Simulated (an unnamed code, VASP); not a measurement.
Al8H in VASP and in the unnamed code

Contents of INCAR:

```
SYSTEM = Al8H
PREC     = Accurate       ! precision mode
ENCUT    = 520            ! plane-wave cutoff, eV
EDIFF    = 1E-7           ! SCF threshold, eV
ISMEAR   = 0              ! smearing method
SIGMA    = 0.1            ! smearing width, eV
LREAL    = Auto         
LASPH    = .TRUE.         ! aspherical terms in the spheres
NELM     = 80             ! most SCF steps
ALGO     = Normal         ! electronic algorithm
ISIF     = 2              ! what is computed and relaxed
LWAVE    = .FALSE.        ! write WAVECAR
LCHARG   = .FALSE.        ! write CHGCAR
LDIPOL   = .TRUE.       
IDIPOL   = 3            
DIPOL    = 0.5 0.5 0.305
GGA      = PE             ! functional
NBANDS   = 40             ! bands
```

File KPOINTS:

```
Automatic mesh
0
G
  5 4 1
  0 0 0
```

File POSCAR:

```
Al8H
1.0
    5.7143028096      0.0000000000      0.0000000000
    0.0000000000      8.0812445328      0.0000000000
    0.0000000000      0.0000000000     22.2437981863
Al H
16 2
Direct
    0.2500000000      0.2500000000      0.1798254042
    0.2500000000      0.7500000000      0.1798254042
    0.7500000000      0.2500000000      0.1798254042
    0.7500000000      0.7500000000      0.1798254042
    0.0000000000      0.0000000000      0.2440489550
    0.0000000000      0.5000000000      0.2440489550
    0.5000000000      0.0000000000      0.2440489550
    0.5000000000      0.5000000000      0.2440489550
    0.2500000000      0.2500000000      0.3102692916
    0.2500000000      0.7500000000      0.3102692916
    0.7500000000      0.2500000000      0.3102692916
    0.7500000000      0.7500000000      0.3102692916
    0.0000000000      0.0000000000      0.3706110853
    0.0000000000      0.5000000000      0.3706110853
    0.5000000000      0.0000000000      0.3706110853
    0.5000000000      0.5000000000      0.3706110853
    0.7500000000     -0.0464037437      0.5324539491
    0.7500000000      0.0464037437      0.5324539491
```

Input for the unnamed code:

```yaml
crystal:
  lattice:
    - [5.7143028096, 0.0, 0.0]
    - [0.0, 8.0812445328, 0.0]
    - [0.0, 0.0, 22.2437981863]
  atoms:
    - { symbol: Al, position: [0.25, 0.25, 0.1798254042] }
    - { symbol: Al, position: [0.25, 0.75, 0.1798254042] }
    - { symbol: Al, position: [0.75, 0.25, 0.1798254042] }
    - { symbol: Al, position: [0.75, 0.75, 0.1798254042] }
    - { symbol: Al, position: [0.0, 0.0, 0.244048955] }
    - { symbol: Al, position: [0.0, 0.5, 0.244048955] }
    - { symbol: Al, position: [0.5, 0.0, 0.244048955] }
    - { symbol: Al, position: [0.5, 0.5, 0.244048955] }
    - { symbol: Al, position: [0.25, 0.25, 0.3102692916] }
    - { symbol: Al, position: [0.25, 0.75, 0.3102692916] }
    - { symbol: Al, position: [0.75, 0.25, 0.3102692916] }
    - { symbol: Al, position: [0.75, 0.75, 0.3102692916] }
    - { symbol: Al, position: [0.0, 0.0, 0.3706110853] }
    - { symbol: Al, position: [0.0, 0.5, 0.3706110853] }
    - { symbol: Al, position: [0.5, 0.0, 0.3706110853] }
    - { symbol: Al, position: [0.5, 0.5, 0.3706110853] }
    - { symbol: H, position: [0.75, -0.0464037437, 0.5324539491] }
    - { symbol: H, position: [0.75, 0.0464037437, 0.5324539491] }
basis:
  ecutwfc: 420
kpoints:
  mp_grid: { grid: [5, 4, 1] }
hamiltonian:
  xc: pbe
scf:
  occupations: { method: gaussian, width: 0.1 }
output:
  forces: true
  eigenvalues: true
efield:
  axis: 3
  dipole_correction: true
  ramp_width: 0.04
```

Alike in both runs: task single point; functional PBE; k mesh 5 × 4 × 1; occupations gaussian, width 0.1 eV; no spin polarisation.

```csv
,VASP,unnamed code
version,VASP 6.6.1,unnamed code
potentials or method,"VASP PAW PBE potentials, release 64 (Al, H)","scalar-relativistic, plane waves, PAW"
plane-wave cutoff (eV),520,420
valence electrons in the cell,50,50
```

|  | VASP | unnamed code | unnamed code less VASP |
| --- | --- | --- | --- |
| gap on the k mesh at the Fermi level (eV) | none | none | - |
| rms of the force components (eV/Å) | 0.081 | 0.081 | +0.0001 |

Atom by atom the forces differ by 0.002 eV/Å (rms over components). A gap of «none» marks a metal or a gap that the smearing closes.

How long it took:

- unnamed code: 28 s of wall time on 1 thread of an Intel Xeon Platinum 8259CL (Skylake/Cascade Lake), started by `dft run input.yaml --threads 1 --pin off --max-ram 3072MiB --backend cpu --events-out ev --progress --plain --runs-dir out`.

Each run was timed once on a shared host, so it is rough. A time includes anything else that the run computed. The unnamed code was a development build.
